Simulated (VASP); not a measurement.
Set up this calculation in VASP 6.6.1, as the native input.

- Task: single point
- Functional: PBE
- Potentials or basis: VASP PAW PBE potentials, release 64 (Al, O)
- Cutoff: 520 eV
- k mesh: 1 × 1 × 1
- Occupations: fermi-dirac, width 0.1861 eV
- Spin: no spin polarisation
- Dipole correction: no
- Further INCAR settings: LREAL = Auto; ALGO = Normal; EDIFF = 1e-07; NBANDS = 78; ISYM = 0

The structure of Al2O3 lies in POSCAR:

```
Al2O3
1.0
    6.5712240000      0.0218150000     -0.0138680000
    0.0218150000      6.5996800000     -0.0068760000
   -0.0138680000     -0.0068760000      6.2950720000
Al O
10 15
Direct
    0.2761438624      0.2129701679      0.6297317880
    0.6601046575      0.1385909147      0.5274681977
    0.9024596836      0.9199419895      0.8832035332
    0.9704350821      0.5654449042      0.5650766175
    0.5114565719      0.3980787327      0.2796212766
    0.1662096564      0.8555089588      0.2616679325
    0.7364583931      0.6134701796      0.9611277561
    0.2949402641      0.5323345579      0.9112648059
    0.4563722058      1.0129887752      0.0198544640
    0.0483268334      0.2541955857      0.2256795546
    0.5321006112      0.1336303406      0.2925045200
    0.1308375711      0.0976628849      0.4524447036
    0.7161418430      0.8619279335      0.0695431397
    0.4093946301      0.0346109837      0.7597964678
    0.4854354877      0.3903036370      0.5520479745
    0.1668488393      0.6986704760      0.4555518853
    0.0701840455      0.6667180671      0.9450201151
    0.8630334776      0.4143050477      0.3167266887
    0.1202751953      0.3788671236      0.7592469263
    0.2614803757      0.4246365018      0.1906955171
    0.1223444237      0.0561200795      0.0677006640
    0.3902566633      0.7639018325      0.0800022094
    0.6025175068      0.3712861855      0.9848650939
    0.8684768681      0.1204002586      0.7031706563
    0.7668897318      0.7060938585      0.7001477232
```

The input as run:

INCAR

```
PREC = Accurate
ENCUT = 520
EDIFF = 1E-7
ISMEAR = -1
SIGMA = 0.1861
LREAL = Auto
LASPH = T
NELM = 60
ALGO = Normal
ISIF = 2
LWAVE = F
LCHARG = F
GGA = PE
NBANDS = 78
ISYM = 0
```

KPOINTS

```
regular mesh
0
Gamma
  1 1 1
```

Potentials or basis: VASP PAW PBE potentials, release 64 (Al, O).

Run with:

```bash
$ cat potpaw_PBE.64/Al/POTCAR potpaw_PBE.64/O/POTCAR > POTCAR
$ mpirun -np 1 vasp_gam > vasp.out
```

It gave:

```yaml
Pressure: 8.4 GPa
Largest_force: 6.292 eV/Å
Band_gap_on_the_k_mesh: 1.83 eV
```

Caveat: the k points lie up to 1.00 Å⁻¹ apart.

Run time: 42 s on 1 thread of Intel(R) Xeon(R) Platinum 8488C (Sapphire Rapids) (shared host), peak memory 0.31 GiB.
